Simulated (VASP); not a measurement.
# CaAl15N15 (a cell with a defect) in VASP: further runs, part 2 of 2

VASP 6.6.1. The steps go on from the part before.

### Step 3. Electric field gradients, PBE, collinear spin

Input file INCAR:

```
SYSTEM = CaAl15N15
ALGO     = Normal         ! electronic algorithm
EDIFF    = 1E-8           ! SCF threshold, eV
ENCUT    = 520            ! plane-wave cutoff, eV
GGA      = PE             ! functional
ISIF     = 2              ! what is computed and relaxed
ISMEAR   = 0              ! smearing method
ISPIN    = 2              ! spin polarisation
LASPH    = .TRUE.         ! aspherical terms in the spheres
LCHARG   = .FALSE.        ! write CHGCAR
LEFG     = .TRUE.       
LORBIT   = 11             ! projections on sites
LREAL    = Auto         
LWAVE    = .FALSE.        ! write WAVECAR
MAGMOM   = 0.01 0 0 0 0.01 0 0 0 0.01 0 0 0 0 0 0 0.05 0.01 0 0 0.04 0.02 0 0.02 0.04 0.02 0 0.02 0.07 0 0 0 ! initial moments
NBANDS   = 90             ! bands
NELECT   = 129.0        
NELM     = 150            ! most SCF steps
NUPDOWN  = 1.0            ! fixed moment
PREC     = Accurate       ! precision mode
SIGMA    = 0.01           ! smearing width, eV
```

Input file KPOINTS:

```
Automatic mesh
0
Gamma
  1 1 1
  0.25 0.25 0.25
```

Input file POSCAR:

```
CaAl15N15
1.0
    6.2595139128      0.0000000578      0.0000000000
   -3.1297570064      5.4208980350      0.0000000000
    0.0000000000      0.0000000000     10.0348065929
Al Ca N
15 1 15
Direct
    0.3355112580      0.1646023710      0.2096852401
    0.3316409173      0.1688164428      0.7596072850
    0.1620618682      0.3377598828      0.9963530019
    0.3360618364      0.6729040844      0.2482911138
    0.1557695669      0.7961404823      0.5064709136
    0.3324181740      0.6663819395      0.7540264250
    0.1590776433      0.8272428831      0.9984073655
    0.8272279201      0.1640891252      0.2482038381
    0.7045090195      0.3448442775      0.5066486356
    0.8336432635      0.1677099626      0.7541350375
    0.6726875008      0.3408924783      0.9984554268
    0.8304538360      0.6696044667      0.2511243449
    0.6602886958      0.8390242225      0.5021918285
    0.8287150931      0.6720366918      0.7505127046
    0.6644272278      0.8352805222      1.0009097235
    0.1992706014      0.2990304490      0.4895879049
    0.1668400757      0.3340540158      0.1926850600
    0.3320251810      0.1678312473      0.9504448322
    0.1671822080      0.3328270213      0.7086673900
    0.3434964918      0.6895441362      0.4327259617
    0.1600959803      0.8264094844      0.1888913224
    0.3313047967      0.6724620394      0.9431316479
    0.1670570505      0.8376322249      0.6911836213
    0.8091022537      0.1556823642      0.4326082495
    0.6736175640      0.3398700092      0.1888763841
    0.8270905557      0.1682411970      0.9431922434
    0.6632211070      0.3339234579      0.6912263461
    0.8304359546      0.6697461420      0.4427928400
    0.6677006401      0.8324010044      0.1885850807
    0.8292908272      0.6706590133      0.9384951758
    0.6644415613      0.8356896910      0.6915007458
```

Potentials or basis: VASP PAW PBE potentials, release 64 (Al, Ca_sv, N).

Run with:

```bash
cat potpaw_PBE.64/Al/POTCAR potpaw_PBE.64/Ca_sv/POTCAR potpaw_PBE.64/N/POTCAR > POTCAR
mpirun -np 1 vasp_std > vasp.out
```

OUTCAR:

```text
SYSTEM = CaAl15N15
   EDIFF = 1E-8
   ENCUT = 520
   GGA = PE
   ISIF = 2
   ISMEAR = 0
   ISPIN = 2
   LASPH = .TRUE.
   LORBIT = 11
   LREAL = Auto
   NELECT = 129.0
   NELM = 150
   NUPDOWN = 1.0
   PREC = Accurate

 ion  position               nearest neighbor table
   1  0.336  0.165  0.210-  17 1.84  25 1.85  21 1.85  11 2.80   7 2.80   3 2.85   8 3.10   4 3.10
                            12 3.16  12 3.16  16 3.17   8 3.20   4 3.20
   2  0.332  0.169  0.760-  19 1.85  18 1.92  23 1.92  27 1.92   3 3.00  11 3.03   7 3.03  16 3.06
                             6 3.11  10 3.11  14 3.13  14 3.13  10 3.15   6 3.15   9 3.25   5 3.25
   3  0.162  0.338  0.996-  22 1.89  26 1.89  18 1.90  17 1.97   1 2.85   2 3.00  10 3.01   6 3.01
                            11 3.07   7 3.07   8 3.11   4 3.11  15 3.13  15 3.13   7 3.19  11 3.19
   4  0.336  0.673  0.248-  20 1.85  21 1.88  29 1.90  17 1.92  15 3.05   5 3.07   8 3.07   7 3.09
                            13 3.10   1 3.10  12 3.11   3 3.11  12 3.15  16 3.17   8 3.18   1 3.20
   5  0.156  0.796  0.506-  20 1.78  23 1.87  28 1.89   9 2.82   6 2.99  16 3.03  13 3.03  14 3.03
                             4 3.07  12 3.12  13 3.24   2 3.25  16 3.26
   6  0.332  0.666  0.754-  19 1.86  22 1.90  31 1.91  23 1.93   5 2.99   3 3.01   7 3.05  15 3.06
                            14 3.09  13 3.09   2 3.11  10 3.12  10 3.14   2 3.15  14 3.17
   7  0.159  0.827  0.998-  22 1.86  30 1.89  18 1.91  21 1.91   1 2.80   2 3.03  11 3.04   6 3.05
                            14 3.07   3 3.07   4 3.09  12 3.10  15 3.12  15 3.14   3 3.19  11 3.22
   8  0.827  0.164  0.248-  24 1.85  25 1.88  29 1.90  17 1.92  15 3.06   4 3.07   9 3.08  11 3.08
                            13 3.10   1 3.10  12 3.11   3 3.11  12 3.15  16 3.17   4 3.18   1 3.20
   9  0.705  0.345  0.507-  24 1.78  27 1.87  28 1.89   5 2.82  10 2.99  14 3.03  16 3.03  13 3.04
                             8 3.08  12 3.12  13 3.24   2 3.25  16 3.25
  10  0.834  0.168  0.754-  19 1.86  26 1.90  31 1.91  27 1.93   9 2.99   3 3.01  11 3.05  15 3.06
                            14 3.09  13 3.09   2 3.11   6 3.12   6 3.14   2 3.15  14 3.17
  11  0.673  0.341  0.998-  26 1.86  30 1.89  18 1.91  25 1.91   1 2.80   2 3.03   7 3.04  10 3.05
                            14 3.07   3 3.07   8 3.08  12 3.10  15 3.12  15 3.14   3 3.19   7 3.22
  12  0.830  0.670  0.251-  29 1.87  21 1.89  25 1.89  28 1.92  15 3.09  11 3.10   7 3.10   4 3.11
                             8 3.11   9 3.12   5 3.12  13 3.12   8 3.15   4 3.15   1 3.16   1 3.16
  13  0.660  0.839  0.502-  24 1.85  20 1.85  31 1.90  28 1.93   5 3.03   9 3.04  14 3.08   6 3.09
                            10 3.09   4 3.10   8 3.10  12 3.12  16 3.16  16 3.16   9 3.24   5 3.24
  14  0.829  0.672  0.751-  31 1.87  30 1.89  27 1.93  23 1.93   9 3.03   5 3.03   7 3.07  11 3.07
                            15 3.08  13 3.08  10 3.09   6 3.09   2 3.13   2 3.13   6 3.17  10 3.17
[... 1287 lines left out ...]
   4      -0.781     7.057    -6.277    -0.073     0.216    -0.258
   5     -32.571    47.133   -14.563     4.712    17.671   -28.630
   6       8.549    -8.984     0.435    -2.624     2.889    -1.307
[... 23 lines left out ...]
  30       4.286     4.133    -8.419    -0.060     0.404    -0.360
  31       2.347     3.734    -6.080     1.309    -0.921     0.586
---------------------------------------------------------------------

 Electric field gradients after diagonalization (V/A^2)
 (convention: |V_zz| > |V_xx| > |V_yy|)
----------------------------------------------------------------------
 ion       V_xx      V_yy      V_zz     asymmetry (V_yy - V_xx)/ V_zz
----------------------------------------------------------------------
   1     -37.941   -35.418    73.359       0.034
   2      10.611     1.038   -11.649       0.822
   3     -10.620    -8.396    19.016       0.117
   4      -6.290    -0.773     7.063       0.781
   5     -47.693   -10.728    58.421       0.633
   6      -9.450    -0.467     9.917       0.906
[... 23 lines left out ...]
  30       4.327     4.116    -8.442       0.025
  31       4.522     1.711    -6.233       0.451
----------------------------------------------------------------------

           NMR quadrupolar parameters

 Cq : quadrupolar parameter    Cq=e*Q*V_zz/h
 eta: asymmetry parameters     (V_yy - V_xx)/ V_zz
 Q  : nuclear electric quadrupole moment in mb (millibarn)
----------------------------------------------------------------------
 ion       Cq(MHz)       eta       Q (mb)
----------------------------------------------------------------------
   1       0.177       0.034       1.000
   2      -0.028       0.822       1.000
   3       0.046       0.117       1.000
   4       0.017       0.781       1.000
   5       0.141       0.633       1.000
   6       0.024       0.906       1.000
[... 23 lines left out ...]
  30      -0.020       0.025       1.000
  31      -0.015       0.451       1.000
----------------------------------------------------------------------

 total charge

# of ion       s       p       d       tot
------------------------------------------
    1        0.397   0.422   0.000   0.820
    2        0.370   0.427   0.000   0.797
    3        0.370   0.418   0.000   0.788
    4        0.371   0.435   0.000   0.806
    5        0.396   0.432   0.000   0.828
    6        0.372   0.429   0.000   0.801
[... 23 lines left out ...]
   30        1.230   2.621   0.000   3.851
   31        1.229   2.611   0.000   3.840
--------------------------------------------------
tot         26.215  51.473   0.417  78.105

 magnetization (x)

# of ion       s       p       d       tot
------------------------------------------
    1        0.002   0.014   0.000   0.016
    2        0.000  -0.000   0.000  -0.000
    3        0.000   0.000   0.000   0.000
    4       -0.000  -0.000   0.000  -0.000
    5        0.007   0.024   0.000   0.031
    6        0.000   0.000   0.000   0.000
[... 23 lines left out ...]
   30        0.000   0.003   0.000   0.003
   31       -0.000  -0.000   0.000  -0.000
--------------------------------------------------
tot          0.036   0.268   0.045   0.349
```

stdout:

```text
POSCAR found type information on POSCAR AlCaN
 POSCAR found :  3 types and      31 ions
 scaLAPACK will be used
 LDA part: xc-table for (Slater+PW92), standard interpolation
 POSCAR, INCAR and KPOINTS ok, starting setup
 FFT: planning ... GRIDC
 FFT: planning ... GRID_SOFT
 FFT: planning ... GRID
 WAVECAR not read
 entering main loop
 the old and the new charge density differ
 old charge density:   130.00000 new  129.00000
    0.335E+01
ion   1
     0.0000349     0.0584847     0.0852212    -3.6092335    -0.1516108    -0.0346178
     0.0000480     0.0584847     0.0852212    -3.6092335    -0.1516108    -0.0346178
     0.0000661     0.0584847     0.0852212    -3.6092335    -0.1516108    -0.0346178
     0.0000910     0.0584847     0.0852212    -3.6092335    -0.1516108    -0.0346178

     0.0000349     0.8732641     1.3688098   -55.7618849    -2.4311730    -0.5156925
     0.0000480     0.8732634     1.3688087   -55.7618380    -2.4311710    -0.5156920
     0.0000661     0.8732622     1.3688067   -55.7617595    -2.4311675    -0.5156913
     0.0000910     0.8732602     1.3688035   -55.7616293    -2.4311618    -0.5156901
[... 100 lines left out ...]
ion  11
     0.0000349    -0.3331463    -0.0811672    -0.3808011    -0.2527962    -0.0378638
     0.0000480    -0.3331463    -0.0811672    -0.3808011    -0.2527962    -0.0378638
     0.0000661    -0.3331463    -0.0811672    -0.3808011    -0.2527962    -0.0378638
     0.0000910    -0.3331463    -0.0811672    -0.3808011    -0.2527962    -0.0378638

     0.0000349    -5.2018608    -1.1603278    -5.6608200    -3.7713540    -0.6671487
     0.0000480    -5.2018565    -1.1603268    -5.6608152    -3.7713509    -0.6671481
     0.0000661    -5.2018491    -1.1603252    -5.6608073    -3.7713456    -0.6671471
     0.0000910    -5.2018370    -1.1603225    -5.6607
```

It took 13 min on 1 thread of Intel Xeon 6975P-C (Granite Rapids), shared host; peak memory 0.69 GiB.

What came out:

* Free energy: -231.8581 eV
* Largest force: 0.286 eV/Å
* Net moment: 1.00 μB per cell
* Site moments: Al +0.02, -0.00, +0.00, +0.03 (each value once); Ca +0.07; N +0.01, +0.00, +0.04, +0.02, -0.00 (each value once) μB
* Largest electric field gradient by atom: Al +73.4, -11.6, +19.0, +7.1, +58.4, +9.9, -10.1, +7.4, +59.0, -7.5, +16.0, -8.7, -2.5 (each value once); Ca +14.9; N +10.1, -5.7, -26.1, -14.3, -8.3, -11.5, +6.5, -8.4, -11.6, -17.3, -12.1, -6.2 (each value once) V/Å²
* Valence electrons inside the program's atomic spheres: Al 0.82, 0.80, 0.79, 0.81, 0.83 (each value once); Ca 8.36; N 3.82, 3.83, 3.87, 3.85, 3.81, 3.84 (each value once)

Forces in eV/Å, atoms in the order of the input:
```
Al   0.177 -0.106 -0.067
Al   0.141 -0.071 -0.008
Al  -0.136  0.075 -0.037
Al   0.122 -0.044 -0.024
Al   0.010  0.132  0.136
Al   0.069 -0.058  0.007
Al  -0.113  0.080 -0.008
Al   0.110 -0.080 -0.030
Al  -0.121 -0.084  0.126
Al   0.085 -0.032 -0.002
Al  -0.126  0.055 -0.019
Al   0.096 -0.059 -0.024
Al  -0.094  0.051  0.033
Al   0.156 -0.093  0.026
Al  -0.124  0.068 -0.002
Ca  -0.120  0.092 -0.233
N   -0.243  0.085  0.124
N    0.190 -0.103  0.066
N   -0.191  0.112  0.030
N    0.224 -0.159  0.030
N   -0.115  0.152 -0.026
N    0.221 -0.106 -0.008
N   -0.131  0.027  0.097
N    0.253 -0.100  0.029
N   -0.186  0.041 -0.026
N    0.216 -0.112 -0.007
N   -0.100  0.064  0.113
N   -0.094  0.062 -0.171
N   -0.161  0.095 -0.009
N    0.161 -0.091 -0.010
N   -0.177  0.108 -0.107
```

Electric field gradients, principal values (V/Å²):
| atom | least | middle | greatest (by size) |
| --- | --- | --- | --- |
| 1 Al | -35.418 | -37.941 | 73.359 |
| 2 Al | 1.038 | 10.611 | -11.649 |
| 3 Al | -8.396 | -10.620 | 19.016 |
| 4 Al | -0.773 | -6.290 | 7.063 |
| 5 Al | -10.728 | -47.693 | 58.421 |
| 6 Al | -0.467 | -9.450 | 9.917 |
| 7 Al | 0.056 | 10.074 | -10.130 |
| 8 Al | -1.063 | -6.299 | 7.361 |
| 9 Al | -11.083 | -47.898 | 58.981 |
| 10 Al | -0.564 | -9.318 | 9.882 |
| 11 Al | 0.112 | 9.964 | -10.076 |
| 12 Al | 2.654 | 4.806 | -7.460 |
| 13 Al | -6.582 | -9.464 | 16.046 |
| 14 Al | 0.245 | 8.483 | -8.728 |
| 15 Al | 0.517 | 1.934 | -2.451 |
| 16 Ca | -1.199 | -13.671 | 14.870 |
| 17 N | -3.827 | -6.258 | 10.085 |
| 18 N | 2.748 | 2.954 | -5.702 |
| 19 N | 10.736 | 15.340 | -26.076 |
| 20 N | 1.122 | 13.165 | -14.288 |
| 21 N | 0.286 | 8.028 | -8.314 |
| 22 N | 4.711 | 6.826 | -11.537 |
| 23 N | -1.743 | -4.806 | 6.550 |
| 24 N | 1.216 | 13.133 | -14.349 |
| 25 N | 0.342 | 8.023 | -8.365 |
| 26 N | 4.797 | 6.757 | -11.554 |
| 27 N | -1.657 | -4.872 | 6.529 |
| 28 N | 2.263 | 15.016 | -17.279 |
| 29 N | 5.257 | 6.817 | -12.074 |
| 30 N | 4.116 | 4.327 | -8.442 |
| 31 N | 1.711 | 4.522 | -6.233 |

Caveat: the k points lie up to 0.58 Å⁻¹ apart; the cell carries a net charge on a neutralising background, which shifts energy and pressure; without QUAD_EFG the Cq values of the log hold for a quadrupole moment of 1 mb, not for the nuclei; the total moment is fixed, so each spin has its own Fermi level and the state may be an excited one.
